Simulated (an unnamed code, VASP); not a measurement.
## P: VASP beside the unnamed code

INCAR

```
SYSTEM = P
PREC     = Accurate       ! precision mode
ENCUT    = 520            ! plane-wave cutoff, eV
EDIFF    = 1E-7           ! SCF threshold, eV
ISMEAR   = 0              ! smearing method
SIGMA    = 0.1            ! smearing width, eV
LREAL    = .FALSE.        ! projectors in reciprocal space
LASPH    = .TRUE.         ! aspherical terms in the spheres
NELM     = 60             ! most SCF steps
ALGO     = Normal         ! electronic algorithm
ISIF     = 2              ! what is computed and relaxed
LWAVE    = .FALSE.        ! write WAVECAR
LCHARG   = .FALSE.        ! write CHGCAR
GGA      = PE             ! functional
NBANDS   = 18             ! bands
```

Contents of KPOINTS:

```
regular mesh
0
G
  6 6 6
  0 0 0
```

Contents of POSCAR:

```
P
1.0
    1.9664915900     -3.4536998800      0.0000000000
    1.9664915900      3.4536998800      0.0000000000
    0.0000000000      0.0000000000      3.7240019200
P
4
Direct
    0.7500000000      0.2500000000      0.3554073800
    0.2500000000      0.7500000000      0.6445926200
    0.0000000000      0.0000000000      0.0000000000
    0.5000000000      0.5000000000      0.0000000000
```

Input for the unnamed code:

```yaml
crystal:
  lattice:
    - [1.96649159, -3.45369988, 0.0]
    - [1.96649159, 3.45369988, 0.0]
    - [0.0, 0.0, 3.72400192]
  atoms:
    - { symbol: P, position: [0.75, 0.25, 0.35540738] }
    - { symbol: P, position: [0.25, 0.75, 0.64459262] }
    - { symbol: P, position: [0.0, 0.0, 0.0] }
    - { symbol: P, position: [0.5, 0.5, 0.0] }
basis:
  ecutwfc: 420
kpoints:
  mp_grid: { grid: [6, 6, 6] }
hamiltonian:
  xc: pbe
scf:
  occupations: { method: gaussian, width: 0.1 }
  lower_state_search: "off"
output:
  forces: true
  stress: true
  eigenvalues: true
```

Alike in both runs: task single point; functional PBE; k mesh 6 × 6 × 6; occupations gaussian, width 0.1 eV; no spin polarisation.

|  | VASP | unnamed code |
| --- | --- | --- |
| version | VASP 6.6.1 | unnamed code |
| potentials or method | VASP PAW PBE potentials, release 64 (P) | scalar-relativistic, plane waves, PAW |
| plane-wave cutoff (eV) | 520 | 420 |
| valence electrons in the cell | 20 | 20 |

The unnamed code gave:

- gap on the k mesh at the Fermi level (eV): none
- rms of the force components (eV/Å): 0.749

Estimate VASP's values.

gap on the k mesh at the Fermi level (eV): none; rms of the force components (eV/Å): 0.744.

Atom by atom the forces differ by 0.005 eV/Å (rms over components). A gap of «none» marks a metal or a gap that the smearing closes. With one functional, cell and mesh, what is left measures potentials, basis and numerics.

How long it took:

- unnamed code: 2.3 s of wall time on 1 thread of an Arm Neoverse V1, started by `dft run input.yaml --threads 1 --pin off --max-ram 2560MiB --backend cpu --events-out ev --progress --plain --runs-dir out`.

Each run was timed once on a shared host, so it is rough. A run may also have computed things that aren't shown. The unnamed code was a development build.
